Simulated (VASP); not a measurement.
Wanted: the native input for a VASP 6.6.1 run.

* Task: single point
* Functional: PBEsol
* Potentials or basis: VASP PAW PBE potentials, release 64 (Ta_pv, N, O)
* Cutoff: 520 eV
* k mesh: 4 × 4 × 3
* Occupations: methfessel-paxton, width 0.1 eV
* Spin: no spin polarisation
* Dipole correction: no
* Further INCAR settings: ALGO = Normal; EDIFF = 1e-06; NBANDS = 63

The structure of Ta6N6O (a cell with a defect) lies in POSCAR:

```
Ta6N6O
1.0
    5.1783381800     -0.0000000300      0.0000000000
   -2.5891690600      4.4845724200      0.0000000000
    0.0000000000      0.0000000000      5.7917586500
Ta N O
6 6 1
Direct
   -0.0245218504     -0.0086987113     -0.0218140996
    0.3447914592      0.6897725626      0.2486084257
    0.6679895241      0.3247743338      0.2486151594
   -0.0245792207     -0.0087018331      0.5190268072
    0.3356730464      0.6618287614      0.7486045711
    0.6747919405      0.3421309495      0.7486011179
    0.4038003302     -0.0022452504     -0.0293574042
    0.5974888763      0.5984771270      0.0043266651
    0.0044819811      0.4083488522      0.0038287162
    0.4037518212     -0.0022472573      0.5266044710
    0.5974684027      0.5984871614      0.4928832799
    0.0044653355      0.4083468453      0.4933801929
    0.2178683760      0.1325912374      0.2486177493
```

The input as run:

INCAR

```
  PREC = Accurate
  ENCUT = 520
  EDIFF = 1E-6
  ISMEAR = 1
  SIGMA = 0.1
  LREAL = F
  LASPH = T
  NELM = 120
  ALGO = Normal
  ISIF = 2
  LWAVE = F
  LCHARG = T
  GGA = PS
  LELF = T
  LVHAR = T
  NBANDS = 63
  GGA_COMPAT = F
```

KPOINTS

```
Automatic mesh
0
Gamma
  4 4 3
```

Potentials or basis: VASP PAW PBE potentials, release 64 (Ta_pv, N, O).

Command:

```sh
$ cat potpaw_PBE.64/Ta_pv/POTCAR potpaw_PBE.64/N/POTCAR potpaw_PBE.64/O/POTCAR > POTCAR
$ mpirun -np 1 vasp_std > vasp.out
```

Results of the run:

```yaml
Pressure: 19.4 GPa
Largest_force: 4.874 eV/Å
Band_gap_on_the_k_mesh: 0.16 eV
```

Caveat: the PAW data sets were made with another functional, which shifts forces and pressure a little; spin-orbit coupling is left out, which moves the levels of the heavy elements.

Run time: 9.3 min on 1 thread of Oxide Virtual Turin-like Processor, with other jobs on the host, peak memory 0.31 GiB.
